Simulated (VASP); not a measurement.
The system is HfO2.

```xyz
3
Lattice="0.0000 2.5575 2.5575 2.5575 0.0000 2.5575 2.5575 2.5575 0.0000" Properties=species:S:1:pos:R:3 pbc="T T T"
Hf    0.0000    0.0000    0.0000
O     1.2788    1.2788    1.2788
O     3.8363    3.8363    3.8363
```

| Quantity | Value |
| --- | --- |
| Program | VASP 6.6.1 |
| Task | relaxation of cell and atoms |
| Functional | LDA |
| Potentials or basis | VASP PAW LDA potentials, release 64 (Hf_pv, O) |
| Cutoff | 600 eV |
| k mesh | 8 × 8 × 8 |
| Occupations | gaussian, width 0.01 eV |
| Spin | no spin polarisation |

At the start: pressure -19.6 GPa; volume 11.15 Å³/atom.

**Question.** Where does the relaxation end?

**Answer.** Over 4 steps the energy falls by 56.4 meV/atom and the volume is 10.30 Å³/atom (-7.7 %); space group Fm-3m (No. 225, to 0.1 Å) before and after.

Step by step:
| step | energy change (eV) | largest force (eV/Å) | pressure (GPa) | volume (Å³) |
| --- | --- | --- | --- | --- |
| 1 | 0.0000 | 0.0000 | -19.57 | 33.46 |
| 2 | 0.3007 | 0.0000 | 46.76 | 27.28 |
| 3 | -0.1691 | 0.0000 | -0.80 | 30.96 |
| 4 | -0.1693 | 0.0000 | -0.13 | 30.89 |

Final structure:
```
CELL_PARAMETERS angstrom
0.00000 2.49031 2.49031
2.49031 0.00000 2.49031
2.49031 2.49031 0.00000
ATOMIC_POSITIONS crystal
Hf 0.00000 0.00000 0.00000
O 0.25000 0.25000 0.25000
O 0.75000 0.75000 0.75000
```

Time and hardware: the LDA cell relaxation behind this (3 atoms in its input) took 55 s on one MPI rank of Intel Xeon (Emerald Rapids). The command was `mpirun -np 1 vasp_std > vasp.out`. The host was shared, so the time is rough.
